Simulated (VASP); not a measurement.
Set up this calculation in VASP 6.6.1, as the native input.

* Task: relaxation of cell and atoms
* Functional: PBEsol
* Potentials or basis: VASP PAW PBE potentials, release 64 (W_sv)
* Cutoff: 500 eV
* k mesh: 20 × 20 × 20
* Occupations: fermi-dirac, width 0.1 eV
* Spin: no spin polarisation
* Dipole correction: no
* Further INCAR settings: ALGO = Normal; EDIFF = 1e-07; IBRION = 2; EDIFFG = -0.005; NSW = 100; ISIF = 3

The structure of W lies in POSCAR:

```
W
1.0
   -1.5823450000      1.5823450000      1.5823450000
    1.5823450000     -1.5823450000      1.5823450000
    1.5823450000      1.5823450000     -1.5823450000
W
1
Direct
    0.0000000000      0.0000000000      0.0000000000
```

One way to write it, as run:

INCAR

```
  ALGO = Normal
  EDIFF = 1E-7
  EDIFFG = -0.005
  ENCUT = 500
  GGA = PS
  GGA_COMPAT = False
  IBRION = 2
  ISIF = 3
  ISMEAR = -1
  LASPH = True
  LCHARG = False
  LREAL = False
  LWAVE = False
  NELM = 120
  NELMIN = 4
  NSW = 100
  PREC = Accurate
  SIGMA = 0.1
```

KPOINTS

```
k-points
0
Gamma
  20 20 20
```

Potentials or basis: VASP PAW PBE potentials, release 64 (W_sv).

Launch:

```sh
$ cat potpaw_PBE.64/W_sv/POTCAR > POTCAR
$ mpirun -np 1 vasp_std > vasp.out
```

It gave:

| Item | Value |
| --- | --- |
| Relaxed volume | 15.72 Å³/atom |
| Relaxed cell | a = 2.733 Å, b = 2.733 Å, c = 2.733 Å, α = 109.47°, β = 109.47°, γ = 109.47° |
| Space group after relaxing (to 0.1 Å) | Im-3m (No. 229) |
| Energy gained by relaxing | 1.0 meV/atom |
| Ionic steps | 3 |
| Pressure after relaxing | 0.0 GPa |
| Band gap on the k mesh | zero (bands 7 and 8 overlap by 6.49 eV) |

Caveat: the PAW data sets were made with another functional, which shifts forces and pressure a little; spin-orbit coupling is left out, which moves the levels of the heavy elements.

It took 120 s on 1 thread of Intel(R) Xeon(R) Processor (Emerald Rapids), with other jobs on the host, peak memory 0.16 GiB.
